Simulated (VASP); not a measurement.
# KF (P6_3/mmc) in VASP: notebook

KF is run at these levels: PBE; tasks: single point.

Program: VASP 6.6.1. These are calculated values, not measurements. Logs are shortened: lines on timing, memory, paths and dates and some standing lists are left out, and cuts for length are marked.

### 1 The cell of the first run

It takes space group P6_3/mmc (No. 194, hexagonal). The conventional cell has a = 4.485 Å, b = 4.485 Å, c = 5.271 Å, α = 90.00°, β = 90.00°, γ = 120.00°. K (site symmetry -6m2) has 5 F at 2.59 to 2.64 Å within 3.4 Å. F (site symmetry -6m2) has 5 K at 2.59 to 2.64 Å within 3.4 Å.

### 2 Single point, PBE

INCAR reads:

```
SYSTEM = KF
ALGO     = Normal         ! electronic algorithm
EDIFF    = 1E-6           ! SCF threshold, eV
ENCUT    = 600            ! plane-wave cutoff, eV
GGA      = PE             ! functional
GGA_COMPAT= .FALSE.      
ISIF     = 2              ! what is computed and relaxed
ISMEAR   = 0              ! smearing method
LASPH    = .TRUE.         ! aspherical terms in the spheres
LCHARG   = .FALSE.        ! write CHGCAR
LREAL    = .FALSE.        ! projectors in reciprocal space
LWAVE    = .FALSE.        ! write WAVECAR
NBANDS   = 24             ! bands
NELM     = 120            ! most SCF steps
PREC     = Accurate       ! precision mode
SIGMA    = 0.01           ! smearing width, eV
```

KPOINTS reads:

```
k-points
0
G
  6 6 4
  0 0 0
```

POSCAR reads:

```
KF
1.0
    4.4850021959      0.0000000000      0.0000000000
   -2.2425010980      3.8841258377      0.0000000000
    0.0000000000      0.0000000000      5.2712956547
K F
2 2
Direct
    0.3333333333      0.6666666667     -0.0625000000
    0.6666666667      0.3333333333      0.4375000000
    0.3333333333      0.6666666667      0.4375000000
    0.6666666667      0.3333333333      0.9375000000
```

Potentials or basis: VASP PAW PBE potentials, release 64 (K_sv, F).

The run is started by

```bash
cat potpaw_PBE.64/K_sv/POTCAR potpaw_PBE.64/F/POTCAR > POTCAR
mpirun -np 1 vasp_std > vasp.out
```

OUTCAR:

```text
SYSTEM = KF
   EDIFF = 1E-6
   ENCUT = 600
   GGA = PE
   ISIF = 2
   ISMEAR = 0
   LASPH = .TRUE.
   LREAL = .FALSE.
   NELM = 120
   PREC = Accurate

 ion  position               nearest neighbor table
   1  0.333  0.667  0.938-   4 2.59   4 2.59   4 2.59   3 2.64   3 2.64   2 3.69   2 3.69   2 3.69
                             2 3.69   2 3.69   2 3.69
   2  0.667  0.333  0.438-   3 2.59   3 2.59   3 2.59   4 2.64   4 2.64   1 3.69   1 3.69   1 3.69
                             1 3.69   1 3.69   1 3.69
   3  0.333  0.667  0.438-   2 2.59   2 2.59   2 2.59   1 2.64   1 2.64
   4  0.667  0.333  0.938-   1 2.59   1 2.59   1 2.59   2 2.64   2 2.64

  LATTYP: Found a hexagonal cell.
 ALAT       =     4.4850021959
 C/A-ratio  =     1.1753161815

  Lattice vectors:

 A1 = (   4.4850021959,   0.0000000000,   0.0000000000)
 A2 = (  -2.2425010980,   3.8841258377,   0.0000000000)
 A3 = (   0.0000000000,   0.0000000000,   5.2712956547)

Analysis of symmetry for initial positions (statically):
=====================================================================
 Subroutine PRICEL returns:
 Original cell was already a primitive cell.

 Routine SETGRP: Setting up the symmetry group for a
 hexagonal supercell.

 Subroutine GETGRP returns: Found 24 space group operations
 (whereof  6 operations were pure point group operations)
 out of a pool of 24 trial point group operations.

The static configuration has the point symmetry C_3v.
 The point group associated with its full space group is D_6h.

Analysis of symmetry for dynamics (positions and initial velocities):
=====================================================================
 Subroutine PRICEL returns:
 Original cell was already a primitive cell.

 Routine SETGRP: Setting up the symmetry group for a
 hexagonal supercell.

 Subroutine GETGRP returns: Found 24 space group operations
 (whereof  6 operations were pure point group operations)
 out of a pool of 24 trial point group operations.

The dynamic configuration has the point symmetry C_3v.
 The point group associated with its full space group is D_6h.

 Subroutine INISYM returns: Found 24 space group operations
 (whereof  6 operations are pure point group operations),
 and found     1 'primitive' translations

----------------------------------------------------------------------------------------

                                     Primitive cell

  volume of cell :      91.8276

  direct lattice vectors                    reciprocal lattice vectors
     4.485002196  0.000000000  0.000000000     0.222965331  0.128729094  0.000000000
    -2.242501098  3.884125838  0.000000000     0.000000000  0.257458188  0.000000000
     0.000000000  0.000000000  5.271295655     0.000000000  0.000000000  0.189706680

  length of vectors
     4.485002196  4.485002196  5.271295655     0.257458188  0.257458188  0.189706680

  position of ions in fractional coordinates (direct lattice)
     0.333333333  0.666666667  0.937500000
     0.666666667  0.333333333  0.437500000
     0.333333333  0.666666667  0.437500000
     0.666666667  0.333333333  0.937500000

  ion indices of the primitive-cell ions
   primitive index   ion index
                 1           1
                 2           2
                 3           3
                 4           4

----------------------------------------------------------------------------------------

 KPOINTS: k-points

Automatic generation of k-mesh.
 Grid dimensions read from file:
 generate k-points for:    6    6    4

 Generating k-lattice:

  Cartesian coordinates                     Fractional coordinates (reciprocal lattice)
     0.037160889  0.021454849  0.000000000     0.166666667  0.000000000  0.000000000
     0.000000000  0.042909698  0.000000000     0.000000000  0.166666667  0.000000000
     0.000000000  0.000000000  0.047426670     0.000000000  0.000000000  0.250000000

  Length of vectors
     0.042909698  0.042909698  0.047426670

  Shift w.r.t. Gamma in fractional coordinates (k-lattice)
     0.000000000  0.000000000  0.000000000

 Subroutine IBZKPT returns following result:
 ===========================================

 Found     21 irreducible k-points:

 Following reciprocal coordinates:
            Coordinates               Weight
  0.000000  0.000000  0.000000      1.000000
  0.166667  0.000000  0.000000      6.000000
  0.333333  0.000000  0.000000      6.000000
  0.500000  0.000000  0.000000      3.000000
  0.166667  0.166667  0.000000      6.000000
  0.333333  0.166667  0.000000     12.000000
[... 13 lines left out ...]
  0.333333  0.166667  0.500000     12.000000
  0.333333  0.333333  0.500000      2.000000
   k-points           NKPTS =     21   k-points in BZ     NKDIM =     21   number of bands    NBANDS=     24
   number of dos      NEDOS =    301   number of ions     NIONS =      4
   total plane-waves  NPLWV =  54432
   dimension x,y,z NGX =    36 NGY =   36 NGZ =   42
   dimension x,y,z NGXF=    72 NGYF=   72 NGZF=   84
   ions per type =               2   2
   NGX,Y,Z   is equivalent  to a cutoff of  13.34, 13.34, 13.25 a.u.
   NGXF,Y,Z  is equivalent  to a cutoff of  26.69, 26.69, 26.49 a.u.
 SYSTEM =  KF
   PREC   = accura    normal or accurate (medium, high low for compatibility)
   ISTART =      0    job   : 0-new  1-cont  2-samecut
   ICHARG =      2    charge: 1-file 2-atom 10-const
   ISPIN  =      1    spin polarized calculation?
   LNONCOLLINEAR =      F non collinear calculations
   LSORBIT =      F    spin-orbit coupling
   LASPH  =      T    aspherical Exc in radial PAW
   ENCUT  =  600.0 eV  44.10 Ry    6.64 a.u.   8.96  8.96 10.53*2*pi/ulx,y,z
   NELM   =    120;   NELMIN=  2; NELMDL= -5     # of ELM steps
   EDIFF  = 0.1E-05   stopping-criterion for ELM
   LREAL  =      F    real-space projection
   EDIFFG = 0.1E-04   stopping-criterion for IOM
   NSW    =      0    number of steps for IOM
   IBRION =     -1    ionic relax: 0-MD 1-quasi-New 2-CG
   NFREE  =      0    steps in history (QN), initial steepest desc. (CG)
   ISIF   =      2    stress and relaxation
   ISYM   =      2    0-nonsym 1-usesym 2-fastsym
   POTIM  = 0.5000    time-step for ionic-motion
   TEBEG  =    0.0;   TEEND  =   0.0 temperature during run
   PSTRESS=    0.0 pullay stress
   NELECT =      32.0000    total number of electrons
   NUPDOWN=      -1.0000    fix difference up-down
   EMIN   =  10.00;   EMAX   =-10.00  energy-range for DOS
   EFERMI =   0.00;   METHOD = LEGACY
   ISMEAR =     0;   SIGMA  =   0.01  broadening in eV -4-tet -1-fermi 0-gaus
   EFERMI_NEDOS =   21; number of points for ismear=-14 and -15
   IALGO  =     38    algorithm
   IMIX   =      4    mixing-type and parameters
     AMIX     =   0.40;   BMIX     =  1.00
     AMIX_MAG =   1.60;   BMIX_MAG =  1.00
  volume/ion in A,a.u.               =      22.96       154.92
  Fermi-wavevector in a.u.,A,eV,Ry     =   1.152039  2.177037 18.057558  1.327193
  Thomas-Fermi vector in A             =   2.288692
   LORBIT       =      0    0 simple, 1 ext, 2 COOP (PROOUT), +10 PAW based schemes
   GGA     = PE    functional components
   LHFCALC =     F    Hartree Fock is set to
   AEXX    =    0.0000 exact exchange contribution
   IVDW    =     0    specifies the selected vdW correction
   LEPSILON=     F    determine dielectric tensor
   LRPA    =     F    only Hartree local field effects (RPA)
 non-spin polarized calculation
 Gauss-broadening in eV      SIGMA  =   0.01
  energy-cutoff  :      600.00
  volume of cell :       91.83
 maximum number of plane-waves:      3084
 NGX is ok and might be reduce to    36

 number of electron      32.0000015 magnetization

 Free energy of the ion-electron system (eV)
  ---------------------------------------------------
  ext. energy  EPLUGINS =         0.00000000
  ---------------------------------------------------
  free energy    TOTEN  =       -16.43797760 eV

  energy without entropy =      -16.43797760  energy(sigma->0) =      -16.43797760

 E-fermi :  -3.2397     XC(G=0):  -7.4142

 val. band max:       -3.3285794543   @ k =   0.0000   0.0000   0.0000
 cond. band min:       2.0397501689   @ k =   0.0000   0.0000   0.0000
 fundamental gap:      5.3683296232
 Fermi energy:        -3.2397014848

 k-point     1 :       0.0000    0.0000    0.0000
  band No.  band energies     occupation
      1     -29.5182      2.00000
      2     -29.4041      2.00000
      3     -22.0177      2.00000
      4     -21.9947      2.00000
      5     -13.2910      2.00000
      6     -13.0717      2.00000
[... 16 lines left out ...]
     23       7.8521      0.00000
     24       8.6396      0.00000

 k-point     2 :       0.1667    0.0000    0.0000
  band No.  band energies     occupation
      1     -29.5077      2.00000
      2     -29.4071      2.00000
      3     -22.0300      2.00000
      4     -22.0093      2.00000
      5     -13.2582      2.00000
      6     -13.0938      2.00000
[... 16 lines left out ...]
     23       7.7627      0.00000
     24       8.8262      0.00000

 k-point     3 :       0.3333    0.0000    0.0000
  band No.  band energies     occupation
      1     -29.4830      2.00000
      2     -29.4170      2.00000
      3     -22.0535      2.00000
      4     -22.0395      2.00000
      5     -13.1746      2.00000
      6     -13.1341      2.00000
[... 16 lines left out ...]
     23       8.0964      0.00000
     24       8.1358      0.00000
[... 433 lines left out ...]
 k-point    20 :       0.3333    0.1667    0.5000
  band No.  band energies     occupation
      1     -29.4428      2.00000
      2     -29.4428      2.00000
      3     -22.0903      2.00000
      4     -22.0903      2.00000
      5     -13.0485      2.00000
      6     -13.0485      2.00000
[... 16 lines left out ...]
     23       8.2534      0.00000
     24       8.2534      0.00000

 k-point    21 :       0.3333    0.3333    0.5000
  band No.  band energies     occupation
      1     -29.4408      2.00000
      2     -29.4408      2.00000
      3     -22.0970      2.00000
      4     -22.0970      2.00000
      5     -13.0727      2.00000
      6     -13.0727      2.00000
[... 16 lines left out ...]
     23       8.2106      0.00000
     24       8.2106      0.00000

------------------------ aborting loop because EDIFF is reached ----------------------------------------

  FORCE on cell =-STRESS in cart. coord.  units (eV):
  Direction    XX          YY          ZZ          XY          YZ          ZX
  --------------------------------------------------------------------------------------
  -------------------------------------------------------------------------------------
  Total        0.6191469      0.6191469      0.8881881     -0.0000000      0.0000000      0.0000000
  in kB       10.8026661     10.8026661     15.4968061     -0.0000000      0.0000000      0.0000000
  external PRESSURE =      12.3673794 kB  Pullay stress =       0.0000000 kB

 VOLUME and BASIS-vectors are now :
 -----------------------------------------------------------------------------
  energy-cutoff  :      600.00
  volume of cell :       91.83
      direct lattice vectors                 reciprocal lattice vectors
     4.485002196  0.000000000  0.000000000     0.222965331  0.128729094  0.000000000
    -2.242501098  3.884125838  0.000000000     0.000000000  0.257458188  0.000000000
     0.000000000  0.000000000  5.271295655     0.000000000  0.000000000  0.189706680

 POSITION                                       TOTAL-FORCE (eV/Angst)
 -----------------------------------------------------------------------------------
     -0.00000      2.58942      4.94184         0.000000     -0.000000      0.000000
      2.24250      1.29471      2.30619         0.000000      0.000000      0.000000
     -0.00000      2.58942      2.30619        -0.000000      0.000000     -0.000000
      2.24250      1.29471      4.94184         0.000000     -0.000000     -0.000000
 -----------------------------------------------------------------------------------
    total drift:                               -0.000001      0.000000      0.000222

  FREE ENERGIE OF THE ION-ELECTRON SYSTEM (eV)
  ---------------------------------------------------
  free  energy   TOTEN  =       -16.4379775969 eV

  energy  without entropy=      -16.4379775969  energy(sigma->0) =      -16.43797760
```

Run time: 64 s. Hardware: 1 thread of AMD EPYC 7R43 (Zen 3), shared host; peak memory 0.2 GiB.

What came out:

- Free energy: -16.4380 eV
- Pressure: 1.2 GPa
- Band gap on the k mesh: 5.37 eV

Stress tensor (GPa, compression positive):
```
1.08 0.00 0.00
0.00 1.08 0.00
0.00 0.00 1.55
```

Caveat: the structure was generated, so it needn't be the stable form of KF.

### 3 Single point, PBE

INCAR reads:

```
  PREC = Accurate
  ENCUT = 600
  EDIFF = 1E-6
  ISMEAR = 0
  SIGMA = 0.01
  LREAL = F
  LASPH = T
  NELM = 120
  ALGO = Normal
  ISIF = 2
  LWAVE = F
  LCHARG = T
  GGA = PE
  LELF = T
  LVHAR = T
  NBANDS = 24
  GGA_COMPAT = F
```

KPOINTS reads:

```
Automatic mesh
0
Gamma
  6 6 4
```

POSCAR is that of step 2.

Potentials or basis: VASP PAW PBE potentials, release 64 (K_sv, F).

The run is started by

```bash
cat potpaw_PBE.64/K_sv/POTCAR potpaw_PBE.64/F/POTCAR > POTCAR
mpirun -np 1 vasp_std > vasp.out
```

OUTCAR:

```text
PREC = Accurate
   ENCUT = 600
   EDIFF = 1E-6
   ISMEAR = 0
   LREAL = F
   LASPH = T
   NELM = 120
   ISIF = 2
   GGA = PE

 ion  position               nearest neighbor table
   1  0.333  0.667  0.938-   4 2.59   4 2.59   4 2.59   3 2.64   3 2.64   2 3.69   2 3.69   2 3.69
                             2 3.69   2 3.69   2 3.69
   2  0.667  0.333  0.438-   3 2.59   3 2.59   3 2.59   4 2.64   4 2.64   1 3.69   1 3.69   1 3.69
                             1 3.69   1 3.69   1 3.69
   3  0.333  0.667  0.438-   2 2.59   2 2.59   2 2.59   1 2.64   1 2.64
   4  0.667  0.333  0.938-   1 2.59   1 2.59   1 2.59   2 2.64   2 2.64

  LATTYP: Found a hexagonal cell.
 ALAT       =     4.4850021959
 C/A-ratio  =     1.1753161815

  Lattice vectors:

 A1 = (   4.4850021959,   0.0000000000,   0.0000000000)
 A2 = (  -2.2425010980,   3.8841258377,   0.0000000000)
 A3 = (   0.0000000000,   0.0000000000,   5.2712956547)

Analysis of symmetry for initial positions (statically):
=====================================================================
 Subroutine PRICEL returns:
 Original cell was already a primitive cell.

 Routine SETGRP: Setting up the symmetry group for a
 hexagonal supercell.

 Subroutine GETGRP returns: Found 24 space group operations
 (whereof  6 operations were pure point group operations)
 out of a pool of 24 trial point group operations.

The static configuration has the point symmetry C_3v.
 The point group associated with its full space group is D_6h.

Analysis of symmetry for dynamics (positions and initial velocities):
=====================================================================
 Subroutine PRICEL returns:
 Original cell was already a primitive cell.

 Routine SETGRP: Setting up the symmetry group for a
[... 121 lines left out ...]
   EFERMI =   0.00;   METHOD = LEGACY
   ISMEAR =     0;   SIGMA  =   0.01  broadening in eV -4-tet -1-fermi 0-gaus
   EFERMI_NEDOS =   21; number of points for ismear=-14 and -15
   IALGO  =     38    algorithm
   IMIX   =      4    mixing-type and parameters
     AMIX     =   0.40;   BMIX     =  1.00
     AMIX_MAG =   1.60;   BMIX_MAG =  1.00
  volume/ion in A,a.u.               =      22.96       154.92
  Fermi-wavevector in a.u.,A,eV,Ry     =   1.152039  2.177037 18.057558  1.327193
  Thomas-Fermi vector in A             =   2.288692
   LORBIT       =      0    0 simple, 1 ext, 2 COOP (PROOUT), +10 PAW based schemes
   GGA     = PE    functional components
   LHFCALC =     F    Hartree Fock is set to
   AEXX    =    0.0000 exact exchange contribution
   IVDW    =     0    specifies the selected vdW correction
   LEPSILON=     F    determine dielectric tensor
   LRPA    =     F    only Hartree local field effects (RPA)
 non-spin polarized calculation
 Gauss-broadening in eV      SIGMA  =   0.01
  energy-cutoff  :      600.00
  volume of cell :       91.83
 maximum number of plane-waves:      3084
 NGX is ok and might be reduce to    36

 number of electron      32.0000015 magnetization

 Free energy of the ion-electron system (eV)
  ---------------------------------------------------
  ext. energy  EPLUGINS =         0.00000000
  ---------------------------------------------------
  free energy    TOTEN  =       -16.43797760 eV

  energy without entropy =      -16.43797760  energy(sigma->0) =      -16.43797760

 E-fermi :  -3.2397     XC(G=0):  -7.4142

 val. band max:       -3.3285794543   @ k =   0.0000   0.0000   0.0000
 cond. band min:       2.0397501689   @ k =   0.0000   0.0000   0.0000
 fundamental gap:      5.3683296232
 Fermi energy:        -3.2397014848

 k-point     1 :       0.0000    0.0000    0.0000
  band No.  band energies     occupation
      1     -29.5182      2.00000
      2     -29.4041      2.00000
      3     -22.0177      2.00000
      4     -21.9947      2.00000
      5     -13.2910      2.00000
      6     -13.0717      2.00000
[... 556 lines left out ...]
     23       8.2106      0.00000
     24       8.2106      0.00000

------------------------ aborting loop because EDIFF is reached ----------------------------------------

  FORCE on cell =-STRESS in cart. coord.  units (eV):
  Direction    XX          YY          ZZ          XY          YZ          ZX
  --------------------------------------------------------------------------------------
  -------------------------------------------------------------------------------------
  Total        0.6191469      0.6191469      0.8881881     -0.0000000      0.0000000      0.0000000
  in kB       10.8026661     10.8026661     15.4968061     -0.0000000      0.0000000      0.0000000
  external PRESSURE =      12.3673794 kB  Pullay stress =       0.0000000 kB

 VOLUME and BASIS-vectors are now :
 -----------------------------------------------------------------------------
  energy-cutoff  :      600.00
  volume of cell :       91.83
      direct lattice vectors                 reciprocal lattice vectors
     4.485002196  0.000000000  0.000000000     0.222965331  0.128729094  0.000000000
    -2.242501098  3.884125838  0.000000000     0.000000000  0.257458188  0.000000000
     0.000000000  0.000000000  5.271295655     0.000000000  0.000000000  0.189706680

 POSITION                                       TOTAL-FORCE (eV/Angst)
 -----------------------------------------------------------------------------------
     -0.00000      2.58942      4.94184         0.000000     -0.000000      0.000000
      2.24250      1.29471      2.30619         0.000000      0.000000      0.000000
     -0.00000      2.58942      2.30619        -0.000000      0.000000     -0.000000
      2.24250      1.29471      4.94184         0.000000     -0.000000     -0.000000
 -----------------------------------------------------------------------------------
    total drift:                               -0.000001      0.000000      0.000222

  FREE ENERGIE OF THE ION-ELECTRON SYSTEM (eV)
  ---------------------------------------------------
  free  energy   TOTEN  =       -16.4379775969 eV

  energy  without entropy=      -16.4379775969  energy(sigma->0) =      -16.43797760
```

Wall time 84 s (1 thread of AMD EPYC 7R43 (Zen 3), shared host); peak memory 0.2 GiB.

Results:

```yaml
Free_energy: -16.4380 eV
Pressure: 1.2 GPa
Band_gap_on_the_k_mesh: 5.37 eV
```

Caveat: the structure was generated, so it needn't be the stable form of KF. A k mesh can miss the band edges.
